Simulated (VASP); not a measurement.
# HC18F in VASP: a series of runs

The runs below take HC18F through single point, with PBE+D3(BJ).

Program: VASP 6.6.1. These are calculated values, not measurements. Logs are shortened: lines on timing, memory, paths and dates and some standing lists are left out, and cuts for length are marked.

## Step 1: The cell of the first run

The cell holds a slab with vacuum, 20 atoms: a = 7.398 Å, b = 7.398 Å, c = 11.000 Å, α = 90.00°, β = 90.00°, γ = 120.00°.

## Step 2: Single point, PBE+D3(BJ)

The input, INCAR:

```
SYSTEM = HC18F
PREC = Accurate ; ENCUT = 1010
EDIFF = 1E-6 ; ISMEAR = 0
SIGMA = 0.02 ; LREAL = Auto
LASPH = .TRUE. ; NELM = 120
ALGO = Normal ; ISIF = 2
LWAVE = .FALSE. ; LCHARG = .FALSE.
GGA = PE ; IVDW = 12
NBANDS = 56 ; GGA_COMPAT = .FALSE.
NELMDL = -8
```

The input, KPOINTS:

```
regular mesh
0
G
  2 2 1
  0 0 0
```

The input, POSCAR:

```
HC18F
1.0
    7.3980000000      0.0000000000      0.0000000000
   -3.6990000000      6.4068560000      0.0000000000
    0.0000000000      0.0000000000     11.0000000000
C F H
18 1 1
Direct
   -0.0127506776     -0.0071715362      0.0772028182
    0.2114763101      0.1049085542      0.0772586364
   -0.0120359360      0.3284258301      0.0773031818
    0.2105885766      0.4397348715      0.0772354545
   -0.0104934251      0.6609425903      0.0773645455
    0.2091353391      0.7708854390      0.0773561818
    0.3212992555     -0.0049016241      0.0773570909
    0.5439198740      0.1064350440      0.0773321818
    0.3227103668      0.3275523908      0.0772091818
    0.5423145331      0.4370967601      0.0772969091
    0.3202079967      0.6593416490      0.0773212727
    0.5446004810      0.7717584101      0.0774931818
    0.6561835125     -0.0054207555      0.0772984545
    0.8758249815      0.1042093033      0.0771983636
    0.6538495672      0.3260335491      0.0773341818
    0.8781266459      0.4382530215      0.0773765455
    0.6547091116      0.6616526109      0.0776630909
    0.8776978538      0.7732402601      0.0773390000
    0.6246005442      0.7019037106      0.3612880909
    0.6250724197      0.7014162641      0.2758623636
```

Potentials or basis: VASP PAW PBE potentials, release 64 (C_h, F_h, H_h).

Started as:

```
> cat potpaw_PBE.64/C_h/POTCAR potpaw_PBE.64/F_h/POTCAR potpaw_PBE.64/H_h/POTCAR > POTCAR
> mpirun -np 1 vasp_std > vasp.out
```

OUTCAR:

```text
SYSTEM = HC18F
   PREC = Accurate
   ENCUT = 1010
   EDIFF = 1E-6
   ISMEAR = 0
   LREAL = Auto
   LASPH = .TRUE.
   NELM = 120
   ISIF = 2
   GGA = PE
   IVDW = 12
   NELMDL = -8
 IVDW          = 12

 ion  position               nearest neighbor table
   1  0.987  0.993  0.077-  18 1.41  14 1.43   2 1.44
   2  0.211  0.105  0.077-   7 1.41   9 1.43   1 1.44
   3  0.988  0.328  0.077-  16 1.41   4 1.43  14 1.44
   4  0.211  0.440  0.077-  11 1.41   3 1.43   9 1.44
   5  0.990  0.661  0.077-   6 1.41  16 1.43  18 1.44
   6  0.209  0.771  0.077-   5 1.41  11 1.43   7 1.44
[... 10 lines left out ...]
  17  0.655  0.662  0.078-  12 1.41  18 1.43  10 1.44
  18  0.878  0.773  0.077-   1 1.41  17 1.43   5 1.44
  19  0.625  0.702  0.361-  20 0.94
  20  0.625  0.701  0.276-  19 0.94

  LATTYP: Found a hexagonal cell.
 ALAT       =     7.3980000000
 C/A-ratio  =     1.4868883482

  Lattice vectors:

 A1 = (   7.3980000000,   0.0000000000,   0.0000000000)
 A2 = (  -3.6990000000,   6.4068560000,   0.0000000000)
 A3 = (   0.0000000000,   0.0000000000,  11.0000000000)

Analysis of symmetry for initial positions (statically):
=====================================================================
 Subroutine PRICEL returns:
 Original cell was already a primitive cell.

 Routine SETGRP: Setting up the symmetry group for a
 hexagonal supercell.

 Subroutine GETGRP returns: Found  1 space group operations
 (whereof  1 operations were pure point group operations)
 out of a pool of 24 trial point group operations.

The static configuration has the point symmetry C_1 .

Analysis of symmetry for dynamics (positions and initial velocities):
=====================================================================
 Subroutine PRICEL returns:
 Original cell was already a primitive cell.

 Routine SETGRP: Setting up the symmetry group for a
 hexagonal supercell.

 Subroutine GETGRP returns: Found  1 space group operations
 (whereof  1 operations were pure point group operations)
 out of a pool of 24 trial point group operations.

The dynamic configuration has the point symmetry C_1 .

 Subroutine INISYM returns: Found  1 space group operations
 (whereof  1 operations are pure point group operations),
 and found     1 'primitive' translations

----------------------------------------------------------------------------------------

                                     Primitive cell

  volume of cell :     521.3771

  direct lattice vectors                    reciprocal lattice vectors
     7.398000000  0.000000000  0.000000000     0.135171668  0.078041398  0.000000000
    -3.699000000  6.406856000  0.000000000     0.000000000  0.156082796  0.000000000
     0.000000000  0.000000000 11.000000000     0.000000000  0.000000000  0.090909091

  length of vectors
     7.398000000  7.398000054 11.000000000     0.156082797  0.156082796  0.090909091

  position of ions in fractional coordinates (direct lattice)
     0.987249322  0.992828464  0.077202818
     0.211476310  0.104908554  0.077258636
     0.987964064  0.328425830  0.077303182
     0.210588577  0.439734872  0.077235454
     0.989506575  0.660942590  0.077364545
     0.209135339  0.770885439  0.077356182
[... 12 lines left out ...]
     0.624600544  0.701903711  0.361288091
     0.625072420  0.701416264  0.275862364

  ion indices of the primitive-cell ions
   primitive index   ion index
                 1           1
                 2           2
                 3           3
                 4           4
                 5           5
                 6           6
[... 12 lines left out ...]
                19          19
                20          20

----------------------------------------------------------------------------------------

 KPOINTS: regular mesh

Automatic generation of k-mesh.
 Grid dimensions read from file:
 generate k-points for:    2    2    1

 Generating k-lattice:

  Cartesian coordinates                     Fractional coordinates (reciprocal lattice)
     0.067585834  0.039020699  0.000000000     0.500000000 -0.000000000  0.000000000
     0.000000000  0.078041398  0.000000000     0.000000000  0.500000000  0.000000000
     0.000000000  0.000000000  0.090909091     0.000000000  0.000000000  1.000000000

  Length of vectors
     0.078041399  0.078041398  0.090909091

  Shift w.r.t. Gamma in fractional coordinates (k-lattice)
     0.000000000  0.000000000  0.000000000

 Subroutine IBZKPT returns following result:
 ===========================================

 Found      4 irreducible k-points:

 Following reciprocal coordinates:
            Coordinates               Weight
  0.000000  0.000000  0.000000      1.000000
  0.500000 -0.000000  0.000000      1.000000
  0.000000  0.500000  0.000000      1.000000
  0.500000  0.500000  0.000000      1.000000
   k-points           NKPTS =      4   k-points in BZ     NKDIM =      4   number of bands    NBANDS=     56
   number of dos      NEDOS =    301   number of ions     NIONS =     20
   total plane-waves  NPLWV = 768000
   dimension x,y,z NGX =    80 NGY =   80 NGZ =  120
   dimension x,y,z NGXF=   160 NGYF=  160 NGZF=  240
   ions per type =              18   1   1
   NGX,Y,Z   is equivalent  to a cutoff of  17.98, 17.98, 18.14 a.u.
   NGXF,Y,Z  is equivalent  to a cutoff of  35.95, 35.95, 36.27 a.u.
 SYSTEM =  HC18F
   PREC   = accura    normal or accurate (medium, high low for compatibility)
   ISTART =      0    job   : 0-new  1-cont  2-samecut
   ICHARG =      2    charge: 1-file 2-atom 10-const
   ISPIN  =      1    spin polarized calculation?
   LNONCOLLINEAR =      F non collinear calculations
   LSORBIT =      F    spin-orbit coupling
   LASPH  =      T    aspherical Exc in radial PAW
   ENCUT  = 1010.0 eV  74.23 Ry    8.62 a.u.  19.17 19.17 28.50*2*pi/ulx,y,z
   NELM   =    120;   NELMIN=  2; NELMDL= -8     # of ELM steps
   EDIFF  = 0.1E-05   stopping-criterion for ELM
   LREAL  =      T    real-space projection
   EDIFFG = 0.1E-04   stopping-criterion for IOM
   NSW    =      0    number of steps for IOM
   IBRION =     -1    ionic relax: 0-MD 1-quasi-New 2-CG
   NFREE  =      0    steps in history (QN), initial steepest desc. (CG)
   ISIF   =      2    stress and relaxation
   ISYM   =      2    0-nonsym 1-usesym 2-fastsym
   POTIM  = 0.5000    time-step for ionic-motion
   TEBEG  =    0.0;   TEEND  =   0.0 temperature during run
   PSTRESS=    0.0 pullay stress
   NELECT =      80.0000    total number of electrons
   NUPDOWN=      -1.0000    fix difference up-down
   EMIN   =  10.00;   EMAX   =-10.00  energy-range for DOS
   EFERMI =   0.00;   METHOD = LEGACY
   ISMEAR =     0;   SIGMA  =   0.02  broadening in eV -4-tet -1-fermi 0-gaus
   EFERMI_NEDOS =   21; number of points for ismear=-14 and -15
   IALGO  =     38    algorithm
   IMIX   =      4    mixing-type and parameters
     AMIX     =   0.40;   BMIX     =  1.00
     AMIX_MAG =   1.60;   BMIX_MAG =  1.00
  volume/ion in A,a.u.               =      26.07       175.92
  Fermi-wavevector in a.u.,A,eV,Ry     =   0.876437  1.656226 10.451210  0.768142
  Thomas-Fermi vector in A             =   1.996247
   LORBIT       =      0    0 simple, 1 ext, 2 COOP (PROOUT), +10 PAW based schemes
   GGA     = PE    functional components
   LHFCALC =     F    Hartree Fock is set to
   AEXX    =    0.0000 exact exchange contribution
   IVDW    =    12    specifies the selected vdW correction
   LEPSILON=     F    determine dielectric tensor
   LRPA    =     F    only Hartree local field effects (RPA)
 non-spin polarized calculation
 Gauss-broadening in eV      SIGMA  =   0.02
  energy-cutoff  :     1010.00
  volume of cell :      521.38
 maximum number of plane-waves:     38046
 NGX is ok and might be reduce to    80

 number of electron      80.0000001 magnetization

 Free energy of the ion-electron system (eV)
  ---------------------------------------------------
  ext. energy  EPLUGINS =         0.00000000
  ---------------------------------------------------
  free energy    TOTEN  =      -173.95373698 eV

  energy without entropy =     -173.95373698  energy(sigma->0) =     -173.95373698

 E-fermi :  -1.5232     XC(G=0):  -4.3232

 val. band max:       -1.6158798553   @ k =   0.0000   0.0000   0.0000
 cond. band min:      -1.4302184282   @ k =   0.0000   0.0000   0.0000
 fundamental gap:      0.1856614271
 Fermi energy:        -1.5232308684

 k-point     1 :       0.0000    0.0000    0.0000
  band No.  band energies     occupation
      1     -26.4214      2.00000
      2     -21.0542      2.00000
      3     -18.5641      2.00000
      4     -18.5172      2.00000
      5     -18.4985      2.00000
      6     -18.4694      2.00000
[... 44 lines left out ...]
     51       4.2450      0.00000
     52       4.8201      0.00000

 k-point     2 :       0.5000   -0.0000    0.0000
  band No.  band energies     occupation
      1     -26.4214      2.00000
      2     -20.4187      2.00000
      3     -20.3825      2.00000
      4     -19.1544      2.00000
      5     -19.0611      2.00000
      6     -16.6759      2.00000
[... 44 lines left out ...]
     51       4.6032      0.00000
     52       4.7963      0.00000

 k-point     3 :       0.0000    0.5000    0.0000
  band No.  band energies     occupation
      1     -26.4214      2.00000
      2     -20.4188      2.00000
      3     -20.3824      2.00000
      4     -19.1554      2.00000
      5     -19.0600      2.00000
      6     -16.6777      2.00000
[... 44 lines left out ...]
     51       4.6042      0.00000
     52       4.8005      0.00000

 k-point     4 :       0.5000    0.5000    0.0000
  band No.  band energies     occupation
      1     -26.4214      2.00000
      2     -20.4186      2.00000
      3     -20.3826      2.00000
      4     -19.1446      2.00000
      5     -19.0716      2.00000
      6     -16.6627      2.00000
[... 44 lines left out ...]
     51       4.5992      0.00000
     52       4.7778      0.00000
 [bands above 52 left out]

------------------------ aborting loop because EDIFF is reached ----------------------------------------

 Edisp (eV)   -1.70110

 E8    (eV) :    -0.5218

  FORCE on cell =-STRESS in cart. coord.  units (eV):
  Direction    XX          YY          ZZ          XY          YZ          ZX
  --------------------------------------------------------------------------------------
  -------------------------------------------------------------------------------------
  Total       0.41958     0.39086    -0.21345    -0.01366     0.00401    -0.00217
  in kB       1.28936     1.20111    -0.65593    -0.04197     0.01233    -0.00667
  external pressure =        0.61 kB  Pullay stress =        0.00 kB

 VOLUME and BASIS-vectors are now :
 -----------------------------------------------------------------------------
  energy-cutoff  :     1010.00
  volume of cell :      521.38
      direct lattice vectors                 reciprocal lattice vectors
     7.398000000  0.000000000  0.000000000     0.135171668  0.078041398  0.000000000
    -3.699000000  6.406856000  0.000000000     0.000000000  0.156082796  0.000000000
     0.000000000  0.000000000 11.000000000     0.000000000  0.000000000  0.090909091

 POSITION                                       TOTAL-FORCE (eV/Angst)
 -----------------------------------------------------------------------------------
      3.63120      6.36091      0.84923         0.004026      0.005745      0.000265
      1.17645      0.67213      0.84985        -0.008480     -0.001614     -0.000219
      6.09411      2.10418      0.85033        -0.001177     -0.005909      0.000484
     -0.06864      2.81732      0.84959         0.006036     -0.006002     -0.000062
      4.87554      4.23456      0.85101         0.001396      0.004580     -0.000994
     -1.30432      4.93895      0.85092        -0.003446      0.002332      0.000026
[... 12 lines left out ...]
      2.02445      4.49700      3.97417         0.000898     -0.000917     -0.023368
      2.02975      4.49387      3.03449        -0.000355      0.000550      0.025542
 -----------------------------------------------------------------------------------
    total drift:                                0.001506      0.000071      0.002181

  FREE ENERGIE OF THE ION-ELECTRON SYSTEM (eV)
  ---------------------------------------------------
  free  energy   TOTEN  =      -175.6548372855 eV

  energy  without entropy=     -175.6548372855  energy(sigma->0) =     -175.65483729
```

Run time: 11 min. Hardware: 1 thread of Intel Xeon 6975P-C (Granite Rapids), shared host; peak memory 1.4 GiB.

What came out:

```
Free energy                : -175.6548 eV
Largest force              : 0.026 eV/Å
Band gap on the k mesh     : 0.19 eV
Dispersion energy per atom : -0.085 eV
```

Forces in eV/Å, atoms in the order of the input:
```
C    0.004  0.006  0.000
C   -0.008 -0.002  0.000
C   -0.001 -0.006  0.000
C    0.006 -0.006  0.000
C    0.001  0.005 -0.001
C   -0.003  0.002  0.000
C    0.001 -0.006  0.000
C    0.006  0.000 -0.001
C   -0.004  0.003  0.000
C   -0.004  0.005  0.001
C    0.005  0.005  0.000
C    0.001 -0.007  0.001
C   -0.006  0.004  0.000
C    0.003  0.006  0.001
C    0.004 -0.001  0.000
C   -0.002 -0.004  0.000
C   -0.006 -0.003 -0.002
C    0.002 -0.001  0.000
F    0.001 -0.001 -0.023
H    0.000  0.001  0.026
```

Caveat: the k points lie up to 0.49 Å⁻¹ apart; there is no dipole correction, which matters where the two faces differ.

(Part 1 of 3 ends here.)
